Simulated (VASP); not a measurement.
# BeS (Fm-3m) in VASP: notebook

The runs below take BeS through single point, with PBE.

Everything below comes from runs of VASP 6.6.1. Logs are shortened: lines on timing, memory, paths and dates and some standing lists are left out, and cuts for length are marked.

## Step 1: The cell of the first run

Symmetry: Fm-3m, No. 225, cubic system. Conventional cell: a = 4.635 Å, b = 4.635 Å, c = 4.635 Å, α = 90.00°, β = 90.00°, γ = 90.00°. Within 3.1 Å of Be (site symmetry m-3m) lie 6 S at 2.32 Å. Within 3.1 Å of S (site symmetry m-3m) lie 6 Be at 2.32 Å.

## Step 2: Single point, PBE

File INCAR:

```
SYSTEM = BeS
PREC = Accurate
ENCUT = 600
EDIFF = 1E-6
ISMEAR = 0
SIGMA = 0.01
LREAL = .False.
LASPH = .True.
NELM = 120
ALGO = Normal
ISIF = 2
LWAVE = .False.
LCHARG = .False.
GGA = PE
NBANDS = 11
GGA_COMPAT = .False.
```

File KPOINTS:

```
regular mesh
0
Gamma
  4 4 4
  0 0 0
```

File POSCAR:

```
BeS
1.0
    0.0000000000      2.3172971951      2.3172971951
    2.3172971951      0.0000000000      2.3172971951
    2.3172971951      2.3172971951      0.0000000000
Be S
1 1
Direct
    0.0000000000      0.0000000000      0.0000000000
    0.5000000000      0.5000000000      0.5000000000
```

Potentials or basis: VASP PAW PBE potentials, release 64 (Be, S).

Command:

```bash
cat potpaw_PBE.64/Be/POTCAR potpaw_PBE.64/S/POTCAR > POTCAR
mpirun -np 1 vasp_std > vasp.out
```

OUTCAR:

```text
SYSTEM = BeS
   PREC = Accurate
   ENCUT = 600
   EDIFF = 1E-6
   ISMEAR = 0
   LREAL = .False.
   LASPH = .True.
   NELM = 120
   ISIF = 2
   GGA = PE

 ion  position               nearest neighbor table
   1  0.000  0.000  0.000-   2 2.32   2 2.32   2 2.32   2 2.32   2 2.32   2 2.32
   2  0.500  0.500  0.500-   1 2.32   1 2.32   1 2.32   1 2.32   1 2.32   1 2.32

  LATTYP: Found a face centered cubic cell.
 ALAT       =     4.6345943902

  Lattice vectors:

 A1 = (   0.0000000000,   2.3172971951,   2.3172971951)
 A2 = (   2.3172971951,   0.0000000000,   2.3172971951)
 A3 = (   2.3172971951,   2.3172971951,   0.0000000000)

Analysis of symmetry for initial positions (statically):
=====================================================================
 Subroutine PRICEL returns:
 Original cell was already a primitive cell.

 Routine SETGRP: Setting up the symmetry group for a
 face centered cubic supercell.

 Subroutine GETGRP returns: Found 48 space group operations
 (whereof 48 operations were pure point group operations)
 out of a pool of 48 trial point group operations.

The static configuration has the point symmetry O_h .

Analysis of symmetry for dynamics (positions and initial velocities):
=====================================================================
 Subroutine PRICEL returns:
 Original cell was already a primitive cell.

 Routine SETGRP: Setting up the symmetry group for a
 face centered cubic supercell.

 Subroutine GETGRP returns: Found 48 space group operations
 (whereof 48 operations were pure point group operations)
 out of a pool of 48 trial point group operations.

The dynamic configuration has the point symmetry O_h .

 Subroutine INISYM returns: Found 48 space group operations
 (whereof 48 operations are pure point group operations),
 and found     1 'primitive' translations

----------------------------------------------------------------------------------------

                                     Primitive cell

  volume of cell :      24.8872

  direct lattice vectors                    reciprocal lattice vectors
     0.000000000  2.317297195  2.317297195    -0.215768612  0.215768612  0.215768612
     2.317297195  0.000000000  2.317297195     0.215768612 -0.215768612  0.215768612
     2.317297195  2.317297195  0.000000000     0.215768612  0.215768612 -0.215768612

  length of vectors
     3.277153121  3.277153121  3.277153121     0.373722199  0.373722199  0.373722199

  position of ions in fractional coordinates (direct lattice)
     0.000000000  0.000000000  0.000000000
     0.500000000  0.500000000  0.500000000

  ion indices of the primitive-cell ions
   primitive index   ion index
                 1           1
                 2           2

----------------------------------------------------------------------------------------

 KPOINTS: regular mesh

Automatic generation of k-mesh.
 Grid dimensions read from file:
 generate k-points for:    4    4    4

 Generating k-lattice:

  Cartesian coordinates                     Fractional coordinates (reciprocal lattice)
    -0.053942153  0.053942153  0.053942153     0.250000000  0.000000000  0.000000000
     0.053942153 -0.053942153  0.053942153     0.000000000  0.250000000  0.000000000
     0.053942153  0.053942153 -0.053942153     0.000000000  0.000000000  0.250000000

  Length of vectors
     0.093430550  0.093430550  0.093430550

  Shift w.r.t. Gamma in fractional coordinates (k-lattice)
     0.000000000  0.000000000  0.000000000

 Subroutine IBZKPT returns following result:
 ===========================================

 Found      8 irreducible k-points:

 Following reciprocal coordinates:
            Coordinates               Weight
  0.000000  0.000000  0.000000      1.000000
  0.250000  0.000000  0.000000      8.000000
  0.500000  0.000000  0.000000      4.000000
  0.250000  0.250000  0.000000      6.000000
  0.500000  0.250000  0.000000     24.000000
 -0.250000  0.250000  0.000000     12.000000
  0.500000  0.500000  0.000000      3.000000
 -0.250000  0.500000  0.250000      6.000000
   k-points           NKPTS =      8   k-points in BZ     NKDIM =      8   number of bands    NBANDS=     11
   number of dos      NEDOS =    301   number of ions     NIONS =      2
   total plane-waves  NPLWV =  21952
   dimension x,y,z NGX =    28 NGY =   28 NGZ =   28
   dimension x,y,z NGXF=    56 NGYF=   56 NGZF=   56
   ions per type =               1   1
   NGX,Y,Z   is equivalent  to a cutoff of  14.20, 14.20, 14.20 a.u.
   NGXF,Y,Z  is equivalent  to a cutoff of  28.41, 28.41, 28.41 a.u.
 SYSTEM =  BeS
   PREC   = accura    normal or accurate (medium, high low for compatibility)
   ISTART =      0    job   : 0-new  1-cont  2-samecut
   ICHARG =      2    charge: 1-file 2-atom 10-const
   ISPIN  =      1    spin polarized calculation?
   LNONCOLLINEAR =      F non collinear calculations
   LSORBIT =      F    spin-orbit coupling
   LASPH  =      T    aspherical Exc in radial PAW
   ENCUT  =  600.0 eV  44.10 Ry    6.64 a.u.   6.55  6.55  6.55*2*pi/ulx,y,z
   NELM   =    120;   NELMIN=  2; NELMDL= -5     # of ELM steps
   EDIFF  = 0.1E-05   stopping-criterion for ELM
   LREAL  =      F    real-space projection
   EDIFFG = 0.1E-04   stopping-criterion for IOM
   NSW    =      0    number of steps for IOM
   IBRION =     -1    ionic relax: 0-MD 1-quasi-New 2-CG
   NFREE  =      0    steps in history (QN), initial steepest desc. (CG)
   ISIF   =      2    stress and relaxation
   ISYM   =      2    0-nonsym 1-usesym 2-fastsym
   POTIM  = 0.5000    time-step for ionic-motion
   TEBEG  =    0.0;   TEEND  =   0.0 temperature during run
   PSTRESS=    0.0 pullay stress
   NELECT =       8.0000    total number of electrons
   NUPDOWN=      -1.0000    fix difference up-down
   EMIN   =  10.00;   EMAX   =-10.00  energy-range for DOS
   EFERMI =   0.00;   METHOD = LEGACY
   ISMEAR =     0;   SIGMA  =   0.01  broadening in eV -4-tet -1-fermi 0-gaus
   EFERMI_NEDOS =   21; number of points for ismear=-14 and -15
   IALGO  =     38    algorithm
   IMIX   =      4    mixing-type and parameters
     AMIX     =   0.40;   BMIX     =  1.00
     AMIX_MAG =   1.60;   BMIX_MAG =  1.00
  volume/ion in A,a.u.               =      12.44        83.97
  Fermi-wavevector in a.u.,A,eV,Ry     =   1.121450  2.119232 17.111356  1.257649
  Thomas-Fermi vector in A             =   2.258103
   LORBIT       =      0    0 simple, 1 ext, 2 COOP (PROOUT), +10 PAW based schemes
   GGA     = PE    functional components
   LHFCALC =     F    Hartree Fock is set to
   AEXX    =    0.0000 exact exchange contribution
   IVDW    =     0    specifies the selected vdW correction
   LEPSILON=     F    determine dielectric tensor
   LRPA    =     F    only Hartree local field effects (RPA)
 non-spin polarized calculation
 Gauss-broadening in eV      SIGMA  =   0.01
  energy-cutoff  :      600.00
  volume of cell :       24.89
 maximum number of plane-waves:       869
 NGX is ok and might be reduce to    28
   NGX = 13   NGY = 13   NGZ = 13

 number of electron       7.9999999 magnetization

 Free energy of the ion-electron system (eV)
  ---------------------------------------------------
  ext. energy  EPLUGINS =         0.00000000
  ---------------------------------------------------
  free energy    TOTEN  =        -8.74575228 eV

  energy without entropy =       -8.74575228  energy(sigma->0) =       -8.74575228

 E-fermi :   6.3958     XC(G=0): -10.5933

 val. band max:        6.3399996503   @ k =   0.0000   0.0000   0.0000
 cond. band min:       7.5752885161   @ k =   0.5000   0.5000   0.0000
 fundamental gap:      1.2352888658
 Fermi energy:         6.3957673129

 k-point     1 :       0.0000    0.0000    0.0000
  band No.  band energies     occupation
      1      -8.4516      2.00000
      2       6.3400      2.00000
      3       6.3400      2.00000
      4       6.3400      2.00000
      5      11.9102      0.00000
      6      15.4462      0.00000
      7      15.4462      0.00000
      8      15.4462      0.00000
      9      16.1744      0.00000
     10      16.1744      0.00000
     11      16.1744      0.00000

 k-point     2 :       0.2500    0.0000    0.0000
  band No.  band energies     occupation
      1      -7.5716      2.00000
      2       2.5382      2.00000
      3       6.1720      2.00000
      4       6.1720      2.00000
      5      11.7544      0.00000
      6      12.3624      0.00000
      7      12.3624      0.00000
      8      16.2171      0.00000
      9      17.5636      0.00000
     10      17.8401      0.00000
     11      17.8401      0.00000

 k-point     3 :       0.5000    0.0000    0.0000
  band No.  band energies     occupation
      1      -6.1862      2.00000
      2      -0.5908      2.00000
      3       6.1365      2.00000
      4       6.1365      2.00000
      5      10.5331      0.00000
      6      10.5331      0.00000
      7      10.7484      0.00000
      8      16.7837      0.00000
      9      22.1371      0.00000
     10      22.1371      0.00000
     11      22.4192      0.00000

 k-point     4 :       0.2500    0.2500    0.0000
  band No.  band energies     occupation
      1      -7.2538      2.00000
      2       3.4429      2.00000
      3       4.6275      2.00000
      4       4.6275      2.00000
      5       9.6791      0.00000
      6      12.5061      0.00000
      7      15.6686      0.00000
      8      16.4187      0.00000
      9      16.4187      0.00000
     10      19.9944      0.00000
     11      20.9939      0.00000

 k-point     5 :       0.5000    0.2500    0.0000
  band No.  band energies     occupation
      1      -5.7772      2.00000
      2       0.4429      2.00000
      3       2.9642      2.00000
      4       4.4366      2.00000
      5       9.1766      0.00000
      6      14.0072      0.00000
      7      14.0448      0.00000
      8      16.1315      0.00000
      9      18.5827      0.00000
     10      22.9725      0.00000
     11      23.0824      0.00000

 k-point     6 :      -0.2500    0.2500    0.0000
  band No.  band energies     occupation
      1      -6.3343      2.00000
      2       1.3285      2.00000
      3       2.5200      2.00000
      4       5.8790      2.00000
      5      10.4995      0.00000
      6      11.6160      0.00000
      7      15.4093      0.00000
      8      15.7269      0.00000
      9      18.6075      0.00000
     10      19.4749      0.00000
     11      21.8723      0.00000

 k-point     7 :       0.5000    0.5000    0.0000
  band No.  band energies     occupation
      1      -5.1385      2.00000
      2      -0.1487      2.00000
      3       3.4580      2.00000
      4       3.4580      2.00000
      5       7.5753      0.00000
      6      10.9538      0.00000
      7      18.3706      0.00000
      8      18.3706      0.00000
      9      20.2033      0.00000
     10      21.9065      0.00000
     11      24.6758      0.00000

 k-point     8 :      -0.2500    0.5000    0.2500
  band No.  band energies     occupation
      1      -5.1056      2.00000
      2       1.2078      2.00000
      3       1.2078      2.00000
      4       2.6783      2.00000
      5      11.5309      0.00000
      6      12.1245      0.00000
      7      15.9257      0.00000
      8      15.9257      0.00000
      9      19.8333      0.00000
     10      19.8333      0.00000
     11      24.7764      0.00000

------------------------ aborting loop because EDIFF is reached ----------------------------------------

  FORCE on cell =-STRESS in cart. coord.  units (eV):
  Direction    XX          YY          ZZ          XY          YZ          ZX
  --------------------------------------------------------------------------------------
  -------------------------------------------------------------------------------------
  Total        0.1654232      0.1654232      0.1654232     -0.0000000     -0.0000000     -0.0000000
  in kB       10.6495664     10.6495664     10.6495664     -0.0000000     -0.0000000     -0.0000000
  external PRESSURE =      10.6495664 kB  Pullay stress =       0.0000000 kB

 VOLUME and BASIS-vectors are now :
 -----------------------------------------------------------------------------
  energy-cutoff  :      600.00
  volume of cell :       24.89
      direct lattice vectors                 reciprocal lattice vectors
     0.000000000  2.317297195  2.317297195    -0.215768612  0.215768612  0.215768612
     2.317297195  0.000000000  2.317297195     0.215768612 -0.215768612  0.215768612
     2.317297195  2.317297195  0.000000000     0.215768612  0.215768612 -0.215768612

 POSITION                                       TOTAL-FORCE (eV/Angst)
 -----------------------------------------------------------------------------------
      0.00000      0.00000      0.00000        -0.000000      0.000000      0.000000
      2.31730      2.31730      2.31730         0.000000     -0.000000     -0.000000
 -----------------------------------------------------------------------------------
    total drift:                                0.000000      0.000000      0.000000

  FREE ENERGIE OF THE ION-ELECTRON SYSTEM (eV)
  ---------------------------------------------------
  free  energy   TOTEN  =        -8.7457522759 eV

  energy  without entropy=       -8.7457522759  energy(sigma->0) =       -8.74575228
```

Wall time 8.7 s (1 thread of Intel Xeon 8259CL, shared host); peak memory 0.14 GiB.

What came out:

```
Free energy            : -8.7458 eV
Pressure               : 1.1 GPa
Band gap on the k mesh : 1.24 eV, indirect (least direct gap 4.12 eV)
```

Caveat: the k points lie up to 0.59 Å⁻¹ apart.

(Part 1 of 2 ends here.)
